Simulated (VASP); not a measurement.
# Nb3Sn2S2 (I4/mmm) in VASP: single point with PBE

Aim: the single point of Nb3Sn2S2 with PBE.

Program: VASP 6.6.1. These are calculated values, not measurements. Logs are shortened: lines on timing, memory, paths and dates and some standing lists are left out, and cuts for length are marked.

## (1) The cell of the first run

Symmetry: I4/mmm, No. 139, tetragonal system. Conventional cell: a = 5.409 Å, b = 5.409 Å, c = 9.503 Å, α = 90.00°, β = 90.00°, γ = 90.00°. Nb (site symmetry 4/mmm) has 4 S at 2.70 Å and 2 Sn at 3.12 Å and 8 Nb at 3.60 Å within 3.6 Å. Nb (site symmetry -4m2) has 2 S at 2.38 Å and 4 Sn at 2.81 Å within 3.1 Å. Within 3.7 Å of Sn (site symmetry 4mm) lie 5 Nb at 2.81 to 3.12 Å and 4 S at 3.16 Å and 1 Sn at 3.26 Å. Within 3.2 Å of S (site symmetry mmm) lie 4 Nb at 2.38 to 2.70 Å and 4 Sn at 3.16 Å.

The cell was generated, and may not be a known phase.

## (2) Single point, PBE

The input, INCAR:

```
SYSTEM = Nb3Sn2S2
PREC = Accurate ; ENCUT = 500
EDIFF = 1E-6 ; ISMEAR = 0
SIGMA = 0.15 ; LREAL = .FALSE.
LASPH = .TRUE. ; NELM = 120
ALGO = Normal ; ISIF = 2
LWAVE = .FALSE. ; LCHARG = .TRUE.
GGA = PE ; LELF = .TRUE.
LVHAR = .TRUE. ; NBANDS = 48
GGA_COMPAT = .FALSE.
```

The input, KPOINTS:

```
Automatic mesh
0
G
  3 3 3
  0 0 0
```

The input, POSCAR:

```
Nb3Sn2S2
1.0
   -2.7047164456      2.7047164456      4.7516110613
    2.7047164456     -2.7047164456      4.7516110613
    2.7047164456      2.7047164456     -4.7516110613
Nb Sn S
3 2 2
Direct
    0.5000000000      0.5000000000      0.0000000000
    0.7500000000      0.2500000000      0.5000000000
    0.2500000000      0.7500000000      0.5000000000
    0.1715154903      0.1715154903      0.0000000000
    0.8284845097      0.8284845097      0.0000000000
    0.5000000000      0.0000000000      0.5000000000
    0.0000000000      0.5000000000      0.5000000000
```

Potentials or basis: VASP PAW PBE potentials, release 64 (Nb_sv, Sn_d, S).

Run with:

```sh
> cat potpaw_PBE.64/Nb_sv/POTCAR potpaw_PBE.64/Sn_d/POTCAR potpaw_PBE.64/S/POTCAR > POTCAR
> mpirun -np 1 vasp_std > vasp.out
```

OUTCAR:

```text
SYSTEM = Nb3Sn2S2
   PREC = Accurate
   ENCUT = 500
   EDIFF = 1E-6
   ISMEAR = 0
   LREAL = .FALSE.
   LASPH = .TRUE.
   NELM = 120
   ISIF = 2
   GGA = PE

 ion  position               nearest neighbor table
   1  0.500  0.500  0.000-   6 2.70   7 2.70   6 2.70   7 2.70   4 3.12   5 3.12
   2  0.750  0.250  0.500-   6 2.38   7 2.38   5 2.81   4 2.81   5 2.81   4 2.81
   3  0.250  0.750  0.500-   6 2.38   7 2.38   5 2.81   4 2.81   5 2.81   4 2.81
   4  0.172  0.172  0.000-   2 2.81   3 2.81   2 2.81   3 2.81   1 3.12   6 3.16   7 3.16   7 3.16
                             6 3.16   5 3.26
   5  0.828  0.828  0.000-   2 2.81   3 2.81   2 2.81   3 2.81   1 3.12   6 3.16   7 3.16   7 3.16
                             6 3.16   4 3.26
   6  0.500  0.000  0.500-   2 2.38   3 2.38   1 2.70   1 2.70   5 3.16   4 3.16   4 3.16   5 3.16

   7  0.000  0.500  0.500-   2 2.38   3 2.38   1 2.70   1 2.70   5 3.16   4 3.16   5 3.16   4 3.16

  LATTYP: Found a body centered tetragonal cell.
 ALAT       =     5.4094328912
 C/A-ratio  =     1.7567871372

  Lattice vectors:

 A1 = (  -2.7047164456,   2.7047164456,   4.7516110613)
 A2 = (   2.7047164456,  -2.7047164456,   4.7516110613)
 A3 = (   2.7047164456,   2.7047164456,  -4.7516110613)

Analysis of symmetry for initial positions (statically):
=====================================================================
 Subroutine PRICEL returns:
 Original cell was already a primitive cell.

 Routine SETGRP: Setting up the symmetry group for a
 body centered tetragonal supercell.

 Subroutine GETGRP returns: Found 16 space group operations
 (whereof 16 operations were pure point group operations)
 out of a pool of 16 trial point group operations.

The static configuration has the point symmetry D_4h.

Analysis of symmetry for dynamics (positions and initial velocities):
=====================================================================
 Subroutine PRICEL returns:
 Original cell was already a primitive cell.

 Routine SETGRP: Setting up the symmetry group for a
 body centered tetragonal supercell.

 Subroutine GETGRP returns: Found 16 space group operations
 (whereof 16 operations were pure point group operations)
 out of a pool of 16 trial point group operations.

The dynamic configuration has the point symmetry D_4h.

 Subroutine INISYM returns: Found 16 space group operations
 (whereof 16 operations are pure point group operations),
 and found     1 'primitive' translations

----------------------------------------------------------------------------------------

                                     Primitive cell

  volume of cell :     139.0415

  direct lattice vectors                    reciprocal lattice vectors
    -2.704716446  2.704716446  4.751611061     0.000000000  0.184862262  0.105227468
     2.704716446 -2.704716446  4.751611061     0.184862262  0.000000000  0.105227468
     2.704716446  2.704716446 -4.751611061     0.184862262  0.184862262  0.000000000

  length of vectors
     6.099900801  6.099900801  6.099900801     0.212713130  0.212713130  0.261434718

  position of ions in fractional coordinates (direct lattice)
     0.500000000  0.500000000  0.000000000
     0.750000000  0.250000000  0.500000000
     0.250000000  0.750000000  0.500000000
     0.171515490  0.171515490  0.000000000
     0.828484510  0.828484510  0.000000000
     0.500000000  0.000000000  0.500000000
     0.000000000  0.500000000  0.500000000

  ion indices of the primitive-cell ions
   primitive index   ion index
                 1           1
                 2           2
                 3           3
                 4           4
                 5           5
                 6           6
                 7           7

----------------------------------------------------------------------------------------

 KPOINTS: Automatic mesh

Automatic generation of k-mesh.
 Grid dimensions read from file:
 generate k-points for:    3    3    3

 Generating k-lattice:

  Cartesian coordinates                     Fractional coordinates (reciprocal lattice)
     0.000000000  0.061620754  0.035075823     0.333333333  0.000000000  0.000000000
     0.061620754  0.000000000  0.035075823     0.000000000  0.333333333  0.000000000
     0.061620754  0.061620754  0.000000000     0.000000000  0.000000000  0.333333333

  Length of vectors
     0.070904377  0.070904377  0.087144906

  Shift w.r.t. Gamma in fractional coordinates (k-lattice)
     0.000000000  0.000000000  0.000000000

 Subroutine IBZKPT returns following result:
 ===========================================

 Found      6 irreducible k-points:

 Following reciprocal coordinates:
            Coordinates               Weight
  0.000000  0.000000  0.000000      1.000000
  0.333333  0.000000  0.000000      8.000000
  0.333333  0.333333  0.000000      8.000000
 -0.333333  0.333333  0.000000      4.000000
 -0.333333  0.333333  0.333333      4.000000
 -0.333333 -0.333333  0.333333      2.000000
   k-points           NKPTS =      6   k-points in BZ     NKDIM =      6   number of bands    NBANDS=     48
   number of dos      NEDOS =    301   number of ions     NIONS =      7
   total plane-waves  NPLWV = 110592
   dimension x,y,z NGX =    48 NGY =   48 NGZ =   48
   dimension x,y,z NGXF=    96 NGYF=   96 NGZF=   96
   ions per type =               3   2   2
   NGX,Y,Z   is equivalent  to a cutoff of  13.08, 13.08, 13.08 a.u.
   NGXF,Y,Z  is equivalent  to a cutoff of  26.16, 26.16, 26.16 a.u.
 SYSTEM =  Nb3Sn2S2
   PREC   = accura    normal or accurate (medium, high low for compatibility)
   ISTART =      0    job   : 0-new  1-cont  2-samecut
   ICHARG =      2    charge: 1-file 2-atom 10-const
   ISPIN  =      1    spin polarized calculation?
   LNONCOLLINEAR =      F non collinear calculations
   LSORBIT =      F    spin-orbit coupling
   LASPH  =      T    aspherical Exc in radial PAW
   ENCUT  =  500.0 eV  36.75 Ry    6.06 a.u.  11.12 11.12 11.12*2*pi/ulx,y,z
   NELM   =    120;   NELMIN=  2; NELMDL= -5     # of ELM steps
   EDIFF  = 0.1E-05   stopping-criterion for ELM
   LREAL  =      F    real-space projection
   EDIFFG = 0.1E-04   stopping-criterion for IOM
   NSW    =      0    number of steps for IOM
   IBRION =     -1    ionic relax: 0-MD 1-quasi-New 2-CG
   NFREE  =      0    steps in history (QN), initial steepest desc. (CG)
   ISIF   =      2    stress and relaxation
   ISYM   =      2    0-nonsym 1-usesym 2-fastsym
   POTIM  = 0.5000    time-step for ionic-motion
   TEBEG  =    0.0;   TEEND  =   0.0 temperature during run
   PSTRESS=    0.0 pullay stress
   NELECT =      79.0000    total number of electrons
   NUPDOWN=      -1.0000    fix difference up-down
   EMIN   =  10.00;   EMAX   =-10.00  energy-range for DOS
   EFERMI =   0.00;   METHOD = LEGACY
   ISMEAR =     0;   SIGMA  =   0.15  broadening in eV -4-tet -1-fermi 0-gaus
   EFERMI_NEDOS =   21; number of points for ismear=-14 and -15
   IALGO  =     38    algorithm
   IMIX   =      4    mixing-type and parameters
     AMIX     =   0.40;   BMIX     =  1.00
     AMIX_MAG =   1.60;   BMIX_MAG =  1.00
  volume/ion in A,a.u.               =      19.86       134.04
  Fermi-wavevector in a.u.,A,eV,Ry     =   1.355925  2.562327 25.014763  1.838533
  Thomas-Fermi vector in A             =   2.482972
   LORBIT       =      0    0 simple, 1 ext, 2 COOP (PROOUT), +10 PAW based schemes
   GGA     = PE    functional components
   LHFCALC =     F    Hartree Fock is set to
   AEXX    =    0.0000 exact exchange contribution
   IVDW    =     0    specifies the selected vdW correction
   LEPSILON=     F    determine dielectric tensor
   LRPA    =     F    only Hartree local field effects (RPA)
 non-spin polarized calculation
 Gauss-broadening in eV      SIGMA  =   0.15
  energy-cutoff  :      500.00
  volume of cell :      139.04
 maximum number of plane-waves:      3540
 NGX is ok and might be reduce to    48

 number of electron      78.9999992 magnetization

 Free energy of the ion-electron system (eV)
  ---------------------------------------------------
  ext. energy  EPLUGINS =         0.00000000
  ---------------------------------------------------
  free energy    TOTEN  =       -47.62922550 eV

  energy without entropy =      -47.52737313  energy(sigma->0) =      -47.57829932

 E-fermi :   9.6920     XC(G=0): -11.3433

 val. band max:        9.6851859567   @ k =  -0.3333  -0.3333   0.3333
 cond. band min:       9.7080436661   @ k =   0.0000   0.0000   0.0000
 fundamental gap:      0.0228577093
 Fermi energy:         9.6920332961

 k-point     1 :       0.0000    0.0000    0.0000
  band No.  band energies     occupation
      1     -46.1346      2.00000
      2     -45.5532      2.00000
      3     -45.5479      2.00000
      4     -22.2271      2.00000
      5     -22.2271      2.00000
      6     -22.0655      2.00000
[... 40 lines left out ...]
     47      11.9594      0.00000
     48      11.9756      0.00000

 k-point     2 :       0.3333    0.0000    0.0000
  band No.  band energies     occupation
      1     -46.1345      2.00000
      2     -45.5519      2.00000
      3     -45.5492      2.00000
      4     -22.2337      2.00000
      5     -22.2277      2.00000
      6     -22.0597      2.00000
[... 40 lines left out ...]
     47      12.1449      0.00000
     48      12.6202      0.00000

 k-point     3 :       0.3333    0.3333    0.0000
  band No.  band energies     occupation
      1     -46.1345      2.00000
      2     -45.5510      2.00000
      3     -45.5499      2.00000
      4     -22.2367      2.00000
      5     -22.2312      2.00000
      6     -22.0566      2.00000
[... 40 lines left out ...]
     47      12.1565      0.00000
     48      12.5709      0.00000

 k-point     4 :      -0.3333    0.3333    0.0000
  band No.  band energies     occupation
      1     -46.1345      2.00000
      2     -45.5513      2.00000
      3     -45.5497      2.00000
      4     -22.2389      2.00000
      5     -22.2283      2.00000
      6     -22.0595      2.00000
[... 40 lines left out ...]
     47      12.1451      0.00000
     48      12.6212      0.00000

 k-point     5 :      -0.3333    0.3333    0.3333
  band No.  band energies     occupation
      1     -46.1345      2.00000
      2     -45.5517      2.00000
      3     -45.5495      2.00000
      4     -22.2346      2.00000
      5     -22.2284      2.00000
      6     -22.0539      2.00000
[... 40 lines left out ...]
     47      12.3381      0.00000
     48      12.4906      0.00000

 k-point     6 :      -0.3333   -0.3333    0.3333
  band No.  band energies     occupation
      1     -46.1345      2.00000
      2     -45.5531      2.00000
      3     -45.5482      2.00000
      4     -22.2285      2.00000
      5     -22.2285      2.00000
      6     -22.0548      2.00000
[... 40 lines left out ...]
     47      11.6144      0.00000
     48      11.6190      0.00000

------------------------ aborting loop because EDIFF is reached ----------------------------------------

  FORCE on cell =-STRESS in cart. coord.  units (eV):
  Direction    XX          YY          ZZ          XY          YZ          ZX
  --------------------------------------------------------------------------------------
  -------------------------------------------------------------------------------------
  Total       -0.4096914     -0.4096914     -0.6177836      0.0000000      0.0000000      0.0000000
  in kB       -4.7208812     -4.7208812     -7.1187311      0.0000000      0.0000000      0.0000000
  external PRESSURE =      -5.5201645 kB  Pullay stress =       0.0000000 kB

 VOLUME and BASIS-vectors are now :
 -----------------------------------------------------------------------------
  energy-cutoff  :      500.00
  volume of cell :      139.04
      direct lattice vectors                 reciprocal lattice vectors
    -2.704716446  2.704716446  4.751611061     0.000000000  0.184862262  0.105227468
     2.704716446 -2.704716446  4.751611061     0.184862262  0.000000000  0.105227468
     2.704716446  2.704716446 -4.751611061     0.184862262  0.184862262  0.000000000

 POSITION                                       TOTAL-FORCE (eV/Angst)
 -----------------------------------------------------------------------------------
      0.00000      0.00000      4.75161         0.000000      0.000000     -0.000000
     -0.00000      2.70472      2.37581         0.000000      0.000000     -0.000000
      2.70472     -0.00000      2.37581         0.000000      0.000000      0.000000
      0.00000      0.00000      1.62995        -0.000000     -0.000000      0.056424
      0.00000      0.00000      7.87327        -0.000000     -0.000000     -0.056424
      0.00000      2.70472      0.00000         0.000000      0.000000     -0.000000
      2.70472      0.00000      0.00000         0.000000      0.000000      0.000000
 -----------------------------------------------------------------------------------
    total drift:                                0.000000      0.000000     -0.000000

  FREE ENERGIE OF THE ION-ELECTRON SYSTEM (eV)
  ---------------------------------------------------
  free  energy   TOTEN  =       -47.6292255043 eV

  energy  without entropy=      -47.5273731273  energy(sigma->0) =      -47.57829932
```

Run time: 91 s. Hardware: 1 thread of Intel Xeon (Emerald Rapids), shared host; peak memory 0.33 GiB.

Results:

* Free energy: -47.6292 eV
* Pressure: -0.6 GPa
* Largest force: 0.056 eV/Å
* Band gap on the k mesh: zero (an odd number of electrons rules out a gap without spin polarisation)

Forces in eV/Å, atoms in the order of the input:
```
Nb   0.000  0.000  0.000
Nb   0.000  0.000  0.000
Nb   0.000  0.000  0.000
Sn   0.000  0.000  0.056
Sn   0.000  0.000 -0.056
S    0.000  0.000  0.000
S    0.000  0.000  0.000
```

Stress tensor (GPa, compression positive):
```
-0.47  0.00  0.00
 0.00 -0.47  0.00
 0.00  0.00 -0.71
```

Levels at points of the mesh, in eV from the Fermi level:
```csv
k point,band 37,band 38,band 39,band 40,band 41,band 42
"(0.00, 0.00, 0.00)",-1.05,-1.05,-0.09,0.02,0.11,1.04
```

Caveat: the k points lie up to 0.45 Å⁻¹ apart, too coarse for converged energies and pressures of a metal; spin-orbit coupling is left out, which moves the levels of the heavy elements.

The gap in the log of VASP goes by the Fermi energy; the results here count the filled bands.